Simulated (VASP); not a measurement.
# Ga3AsP2 (P3m1) in VASP: further runs

Ga3AsP2 is run at these levels: PBE, LDA; tasks: single point.

All numbers are computed with VASP 6.6.1; they aren't measurements. Logs are shortened: lines on timing, memory, paths and dates and some standing lists are left out, and cuts for length are marked.

## Step 1: The cell of the first run

The structure is trigonal, space group P3m1 (No. 156). The conventional cell has a = 3.906 Å, b = 3.906 Å, c = 9.562 Å, α = 90.00°, β = 90.00°, γ = 120.00°. Within 3.1 Å of P (site symmetry 3m) lie 4 Ga at 2.36 to 2.38 Å. P (site symmetry 3m) has 4 Ga at 2.36 to 2.38 Å within 3.1 Å. As (site symmetry 3m) has 4 Ga at 2.41 to 2.45 Å within 3.2 Å. Within 3.1 Å of Ga (site symmetry 3m) lie 4 P at 2.36 to 2.38 Å. Within 3.1 Å of Ga (site symmetry 3m) lie 3 P at 2.38 Å and 1 As at 2.45 Å. Within 3.1 Å of Ga (site symmetry 3m) lie 1 P at 2.36 Å and 3 As at 2.41 Å.

## Step 2: Single point, PBE

INCAR

```
SYSTEM = Ga3AsP2
ALGO = Normal
EDIFF = 1E-7
ENCUT = 520
GGA = PE
ISIF = 2
ISMEAR = 0
LASPH = .TRUE.
LCHARG = .FALSE.
LREAL = .FALSE.
LWAVE = .FALSE.
NBANDS = 36
NELM = 80
PREC = Accurate
SIGMA = 0.01
```

KPOINTS

```
k-points
0
G
  6 6 2
  0 0 0
```

POSCAR

```
Ga3AsP2
1.0
    3.9059637249      0.0000000000      0.0000000000
   -1.9529818624      3.3826638120      0.0000000000
    0.0000000000      0.0000000000      9.5621795807
P As Ga
2 1 3
Direct
    0.0000000000      0.0000000000      0.0030602822
    0.3333333333      0.6666666667      0.3305233904
    0.6666666667      0.3333333333      0.6663422598
    0.3333333333      0.6666666667      0.0832499795
    0.6666666667      0.3333333333      0.4103402508
    0.0000000000      0.0000000000      0.7564838373
```

Potentials or basis: VASP PAW PBE potentials, release 64 (P, As, Ga_d).

Started as:

```
cat potpaw_PBE.64/P/POTCAR potpaw_PBE.64/As/POTCAR potpaw_PBE.64/Ga_d/POTCAR > POTCAR
mpirun -np 1 vasp_std > vasp.out
```

OUTCAR:

```text
SYSTEM = Ga3AsP2
   EDIFF = 1E-7
   ENCUT = 520
   GGA = PE
   ISIF = 2
   ISMEAR = 0
   LASPH = .TRUE.
   LREAL = .FALSE.
   NELM = 80
   PREC = Accurate

 ion  position               nearest neighbor table
   1  0.000  0.000  0.003-   6 2.36   4 2.38   4 2.38   4 2.38
   2  0.333  0.667  0.331-   4 2.36   5 2.38   5 2.38   5 2.38
   3  0.667  0.333  0.666-   6 2.41   6 2.41   6 2.41   5 2.45
   4  0.333  0.667  0.083-   2 2.36   1 2.38   1 2.38   1 2.38
   5  0.667  0.333  0.410-   2 2.38   2 2.38   2 2.38   3 2.45
   6  0.000  0.000  0.756-   1 2.36   3 2.41   3 2.41   3 2.41

  LATTYP: Found a hexagonal cell.
 ALAT       =     3.9059637249
 C/A-ratio  =     2.4480973850

  Lattice vectors:

 A1 = (   3.9059637249,   0.0000000000,   0.0000000000)
 A2 = (  -1.9529818624,   3.3826638120,   0.0000000000)
 A3 = (   0.0000000000,   0.0000000000,   9.5621795807)

Analysis of symmetry for initial positions (statically):
=====================================================================
 Subroutine PRICEL returns:
 Original cell was already a primitive cell.

 Routine SETGRP: Setting up the symmetry group for a
 hexagonal supercell.

 Subroutine GETGRP returns: Found  6 space group operations
 (whereof  6 operations were pure point group operations)
 out of a pool of 24 trial point group operations.

The static configuration has the point symmetry C_3v.

Analysis of symmetry for dynamics (positions and initial velocities):
=====================================================================
 Subroutine PRICEL returns:
 Original cell was already a primitive cell.

 Routine SETGRP: Setting up the symmetry group for a
 hexagonal supercell.

 Subroutine GETGRP returns: Found  6 space group operations
 (whereof  6 operations were pure point group operations)
 out of a pool of 24 trial point group operations.

The dynamic configuration has the point symmetry C_3v.

 Subroutine INISYM returns: Found  6 space group operations
 (whereof  6 operations are pure point group operations),
 and found     1 'primitive' translations

----------------------------------------------------------------------------------------

                                     Primitive cell

  volume of cell :     126.3409

  direct lattice vectors                    reciprocal lattice vectors
     3.905963725  0.000000000  0.000000000     0.256018763  0.147812502  0.000000000
[... 86 lines left out ...]
   NSW    =      0    number of steps for IOM
   IBRION =     -1    ionic relax: 0-MD 1-quasi-New 2-CG
   NFREE  =      0    steps in history (QN), initial steepest desc. (CG)
   ISIF   =      2    stress and relaxation
   ISYM   =      2    0-nonsym 1-usesym 2-fastsym
   POTIM  = 0.5000    time-step for ionic-motion
   TEBEG  =    0.0;   TEEND  =   0.0 temperature during run
   PSTRESS=    0.0 pullay stress
   NELECT =      54.0000    total number of electrons
   NUPDOWN=      -1.0000    fix difference up-down
   EMIN   =  10.00;   EMAX   =-10.00  energy-range for DOS
   EFERMI =   0.00;   METHOD = LEGACY
   ISMEAR =     0;   SIGMA  =   0.01  broadening in eV -4-tet -1-fermi 0-gaus
   EFERMI_NEDOS =   21; number of points for ismear=-14 and -15
   IALGO  =     38    algorithm
   IMIX   =      4    mixing-type and parameters
     AMIX     =   0.40;   BMIX     =  1.00
     AMIX_MAG =   1.60;   BMIX_MAG =  1.00
  volume/ion in A,a.u.               =      21.06       142.10
  Fermi-wavevector in a.u.,A,eV,Ry     =   1.233175  2.330363 20.690665  1.520721
  Thomas-Fermi vector in A             =   2.367916
   LORBIT       =      0    0 simple, 1 ext, 2 COOP (PROOUT), +10 PAW based schemes
   GGA     = PE    functional components
   LHFCALC =     F    Hartree Fock is set to
   AEXX    =    0.0000 exact exchange contribution
   IVDW    =     0    specifies the selected vdW correction
   LEPSILON=     F    determine dielectric tensor
   LRPA    =     F    only Hartree local field effects (RPA)
 non-spin polarized calculation
 Gauss-broadening in eV      SIGMA  =   0.01
  energy-cutoff  :      520.00
  volume of cell :      126.34
 maximum number of plane-waves:      3456
 NGX is ok and might be reduce to    30
   NGX = 15   NGY = 15   NGZ = 35

 number of electron      54.0000027 magnetization

 Free energy of the ion-electron system (eV)
  ---------------------------------------------------
  ext. energy  EPLUGINS =         0.00000000
  ---------------------------------------------------
  free energy    TOTEN  =       -26.40703100 eV

  energy without entropy =      -26.40703100  energy(sigma->0) =      -26.40703100

 E-fermi :   4.5414     XC(G=0):  -9.7385

 val. band max:        4.4958666834   @ k =   0.0000   0.0000   0.0000
 cond. band min:       5.7105768309   @ k =   0.0000   0.0000   0.0000
 fundamental gap:      1.2147101475
 Fermi energy:         4.5414005869

 k-point     1 :       0.0000    0.0000    0.0000
  band No.  band energies     occupation
      1     -10.3765      2.00000
      2     -10.3350      2.00000
      3     -10.3102      2.00000
      4     -10.3102      2.00000
      5     -10.2819      2.00000
      6     -10.2819      2.00000
[... 535 lines left out ...]
     35      10.4210      0.00000
     36      11.2363      0.00000

------------------------ aborting loop because EDIFF is reached ----------------------------------------

  FORCE on cell =-STRESS in cart. coord.  units (eV):
  Direction    XX          YY          ZZ          XY          YZ          ZX
  --------------------------------------------------------------------------------------
  -------------------------------------------------------------------------------------
  Total        2.0977669      2.0977669      2.0184224      0.0000000      0.0000000     -0.0000000
  in kB       26.6025875     26.6025875     25.5963891      0.0000000      0.0000000     -0.0000000
  external PRESSURE =      26.2671880 kB  Pullay stress =       0.0000000 kB

 VOLUME and BASIS-vectors are now :
 -----------------------------------------------------------------------------
  energy-cutoff  :      520.00
  volume of cell :      126.34
      direct lattice vectors                 reciprocal lattice vectors
     3.905963725  0.000000000  0.000000000     0.256018763  0.147812502  0.000000000
    -1.952981862  3.382663812  0.000000000     0.000000000  0.295625003  0.000000000
     0.000000000  0.000000000  9.562179581     0.000000000  0.000000000  0.104578668

 POSITION                                       TOTAL-FORCE (eV/Angst)
 -----------------------------------------------------------------------------------
      0.00000      0.00000      0.02926         0.000000     -0.000000      0.014849
     -0.00000      2.25511      3.16052         0.000000     -0.000000      0.000401
      1.95298      1.12755      6.37168         0.000000     -0.000000     -0.032132
     -0.00000      2.25511      0.79605        -0.000000      0.000000     -0.007649
      1.95298      1.12755      3.92375         0.000000     -0.000000     -0.053508
      0.00000      0.00000      7.23363         0.000000     -0.000000      0.078040
 -----------------------------------------------------------------------------------
    total drift:                               -0.000005      0.000002     -0.000631

  FREE ENERGIE OF THE ION-ELECTRON SYSTEM (eV)
  ---------------------------------------------------
  free  energy   TOTEN  =       -26.4070309970 eV

  energy  without entropy=      -26.4070309970  energy(sigma->0) =      -26.40703100
```

OSZICAR:

```text
N       E                     dE             d eps       ncg     rms          rms(c)
DAV:   1     0.427595485010E+03    0.42760E+03   -0.24932E+04  1040   0.219E+03
DAV:   2     0.341407109191E+02   -0.39345E+03   -0.37877E+03  1072   0.531E+02
DAV:   3    -0.243032201809E+02   -0.58444E+02   -0.57338E+02  1208   0.152E+02
DAV:   4    -0.270308896380E+02   -0.27277E+01   -0.27139E+01  1240   0.337E+01
DAV:   5    -0.271059425529E+02   -0.75053E-01   -0.74951E-01  1340   0.530E+00    0.666E+00
DAV:   6    -0.264686940673E+02    0.63725E+00   -0.11124E+00  1404   0.136E+01    0.398E+00
DAV:   7    -0.264066428624E+02    0.62051E-01   -0.61830E-01  1192   0.404E+00    0.148E+00
DAV:   8    -0.264071290136E+02   -0.48615E-03   -0.12126E-01  1300   0.532E+00    0.206E-01
DAV:   9    -0.264064431768E+02    0.68584E-03   -0.16613E-02  1380   0.198E+00    0.106E-01
DAV:  10    -0.264067111738E+02   -0.26800E-03   -0.24268E-03  1216   0.487E-01    0.680E-02
DAV:  11    -0.264070119682E+02   -0.30079E-03   -0.69292E-04  1296   0.176E-01    0.250E-02
DAV:  12    -0.264070208250E+02   -0.88569E-05   -0.63042E-05  1252   0.620E-02    0.118E-02
DAV:  13    -0.264070305398E+02   -0.97148E-05   -0.23275E-05  1332   0.401E-02    0.562E-03
DAV:  14    -0.264070308323E+02   -0.29250E-06   -0.27551E-06  1308   0.215E-02    0.108E-03
DAV:  15    -0.264070309801E+02   -0.14777E-06   -0.52641E-07  1152   0.959E-03    0.859E-04
DAV:  16    -0.264070309970E+02   -0.16908E-07   -0.76691E-08   668   0.501E-03
   1 F= -.26407031E+02 E0= -.26407031E+02  d E =-.155062E-12
```

stdout:

```text
POSCAR found type information on POSCAR P AsGa
 POSCAR found :  3 types and       6 ions
 scaLAPACK will be used
 LDA part: xc-table for (Slater+PW92), standard interpolation
 POSCAR, INCAR and KPOINTS ok, starting setup
 FFT: planning ... GRIDC
 FFT: planning ... GRID_SOFT
 FFT: planning ... GRID
 WAVECAR not read
 entering main loop
```

Run time: 40 s. Hardware: 1 thread of AMD EPYC 9R45 (Zen 5), shared host; peak memory 0.23 GiB.

What came out:

```
Free energy            : -26.4070 eV
Pressure               : 2.6 GPa
Largest force          : 0.078 eV/Å
Band gap on the k mesh : 1.21 eV
```

Forces on the atoms (eV/Å):
```
P    0.000  0.000  0.015
P    0.000  0.000  0.000
As   0.000  0.000 -0.032
Ga   0.000  0.000 -0.008
Ga   0.000  0.000 -0.054
Ga   0.000  0.000  0.078
```

## Step 3: Single point, LDA

INCAR

```
PREC = Accurate ; ENCUT = 520
EDIFF = 1E-7 ; ISMEAR = 0
SIGMA = 0.01 ; LREAL = F
LASPH = T ; NELM = 60
ALGO = Normal ; ISIF = 2
LWAVE = F ; LCHARG = F
NBANDS = 36
```

KPOINTS

```
Automatic mesh
0
Gamma
  6 6 2
```

POSCAR is that of step 2.

Potentials or basis: VASP PAW LDA potentials, release 64 (P, As, Ga_d).

Started as:

```
cat potpaw_LDA.64/P/POTCAR potpaw_LDA.64/As/POTCAR potpaw_LDA.64/Ga_d/POTCAR > POTCAR
mpirun -np 1 vasp_std > vasp.out
```

OUTCAR:

```text
PREC = Accurate
   ENCUT = 520
   EDIFF = 1E-7
   ISMEAR = 0
   LREAL = F
   LASPH = T
   NELM = 60
   ISIF = 2

 ion  position               nearest neighbor table
   1  0.000  0.000  0.003-   6 2.36   4 2.38   4 2.38   4 2.38
   2  0.333  0.667  0.331-   4 2.36   5 2.38   5 2.38   5 2.38
   3  0.667  0.333  0.666-   6 2.41   6 2.41   6 2.41   5 2.45
   4  0.333  0.667  0.083-   2 2.36   1 2.38   1 2.38   1 2.38
   5  0.667  0.333  0.410-   2 2.38   2 2.38   2 2.38   3 2.45
   6  0.000  0.000  0.756-   1 2.36   3 2.41   3 2.41   3 2.41

  LATTYP: Found a hexagonal cell.
 ALAT       =     3.9059637249
 C/A-ratio  =     2.4480973850

  Lattice vectors:

 A1 = (   3.9059637249,   0.0000000000,   0.0000000000)
 A2 = (  -1.9529818624,   3.3826638120,   0.0000000000)
 A3 = (   0.0000000000,   0.0000000000,   9.5621795807)

Analysis of symmetry for initial positions (statically):
=====================================================================
 Subroutine PRICEL returns:
 Original cell was already a primitive cell.
[... 169 lines left out ...]

 val. band max:        4.3448461418   @ k =   0.0000   0.0000   0.0000
 cond. band min:       5.3872825278   @ k =   0.0000   0.0000   0.0000
 fundamental gap:      1.0424363860
 Fermi energy:         4.4156439485

 k-point     1 :       0.0000    0.0000    0.0000
  band No.  band energies     occupation
      1     -10.6547      2.00000
      2     -10.6162      2.00000
      3     -10.5931      2.00000
      4     -10.5931      2.00000
      5     -10.5664      2.00000
      6     -10.5664      2.00000
[... 535 lines left out ...]
     35      10.1811      0.00000
     36      10.9797      0.00000

------------------------ aborting loop because EDIFF is reached ----------------------------------------

  FORCE on cell =-STRESS in cart. coord.  units (eV):
  Direction    XX          YY          ZZ          XY          YZ          ZX
  --------------------------------------------------------------------------------------
  -------------------------------------------------------------------------------------
  Total       -1.9208762     -1.9208762     -2.0256079     -0.0000000      0.0000000     -0.0000000
  in kB      -24.3593681    -24.3593681    -25.6875109     -0.0000000      0.0000000     -0.0000000
  external PRESSURE =     -24.8020823 kB  Pullay stress =       0.0000000 kB

 VOLUME and BASIS-vectors are now :
 -----------------------------------------------------------------------------
  energy-cutoff  :      520.00
  volume of cell :      126.34
      direct lattice vectors                 reciprocal lattice vectors
     3.905963725  0.000000000  0.000000000     0.256018763  0.147812502  0.000000000
    -1.952981862  3.382663812  0.000000000     0.000000000  0.295625003  0.000000000
     0.000000000  0.000000000  9.562179581     0.000000000  0.000000000  0.104578668

 POSITION                                       TOTAL-FORCE (eV/Angst)
 -----------------------------------------------------------------------------------
      0.00000      0.00000      0.02926        -0.000000      0.000000     -0.003141
     -0.00000      2.25511      3.16052         0.000000      0.000000     -0.014048
      1.95298      1.12755      6.37168         0.000000     -0.000000      0.005426
     -0.00000      2.25511      0.79605        -0.000000      0.000000      0.007235
      1.95298      1.12755      3.92375         0.000000     -0.000000     -0.018574
      0.00000      0.00000      7.23363        -0.000000      0.000000      0.023103
 -----------------------------------------------------------------------------------
    total drift:                               -0.000001     -0.000000     -0.000060

  FREE ENERGIE OF THE ION-ELECTRON SYSTEM (eV)
  ---------------------------------------------------
  free  energy   TOTEN  =       -30.4335973412 eV

  energy  without entropy=      -30.4335973412  energy(sigma->0) =      -30.43359734
```

OSZICAR:

```text
N       E                     dE             d eps       ncg     rms          rms(c)
DAV:   1     0.425955504139E+03    0.42596E+03   -0.24959E+04  1044   0.219E+03
DAV:   2     0.312244214585E+02   -0.39473E+03   -0.37999E+03  1072   0.534E+02
DAV:   3    -0.282463589654E+02   -0.59471E+02   -0.58374E+02  1188   0.153E+02
DAV:   4    -0.312261421660E+02   -0.29798E+01   -0.29634E+01  1248   0.349E+01
DAV:   5    -0.313001181354E+02   -0.73976E-01   -0.73905E-01  1348   0.525E+00    0.676E+00
DAV:   6    -0.305717548559E+02    0.72836E+00   -0.11068E+00  1380   0.134E+01    0.398E+00
DAV:   7    -0.304433730699E+02    0.12838E+00   -0.57036E-01  1248   0.392E+00    0.131E+00
DAV:   8    -0.304340452699E+02    0.93278E-02   -0.10513E-01  1316   0.475E+00    0.221E-01
DAV:   9    -0.304335187816E+02    0.52649E-03   -0.12376E-02  1432   0.166E+00    0.108E-01
DAV:  10    -0.304335531223E+02   -0.34341E-04   -0.17148E-03  1192   0.466E-01    0.534E-02
DAV:  11    -0.304336044724E+02   -0.51350E-04   -0.42999E-04  1444   0.183E-01    0.172E-02
DAV:  12    -0.304335957324E+02    0.87400E-05   -0.87524E-05  1260   0.124E-01    0.792E-03
DAV:  13    -0.304335970111E+02   -0.12787E-05   -0.12457E-05  1384   0.417E-02    0.362E-03
DAV:  14    -0.304335973427E+02   -0.33155E-06   -0.29290E-06  1300   0.241E-02    0.137E-03
DAV:  15    -0.304335973412E+02    0.14961E-08   -0.63779E-07  1008   0.892E-03
   1 F= -.30433597E+02 E0= -.30433597E+02  d E =-.267179E-25
```

Run time: 35 s. Hardware: 1 thread of AMD EPYC 9R45 (Zen 5), shared host; peak memory 0.19 GiB.

What came out:

```
Free energy            : -30.4336 eV
Pressure               : -2.5 GPa
Largest force          : 0.023 eV/Å
Band gap on the k mesh : 1.04 eV
```

Forces in eV/Å, atoms in the order of the input:
```
P    0.000  0.000 -0.003
P    0.000  0.000 -0.014
As   0.000  0.000  0.005
Ga   0.000  0.000  0.007
Ga   0.000  0.000 -0.019
Ga   0.000  0.000  0.023
```

Stress tensor (GPa, compression positive):
```
-2.44  0.00  0.00
 0.00 -2.44  0.00
 0.00  0.00 -2.57
```

A k mesh can miss the band edges.
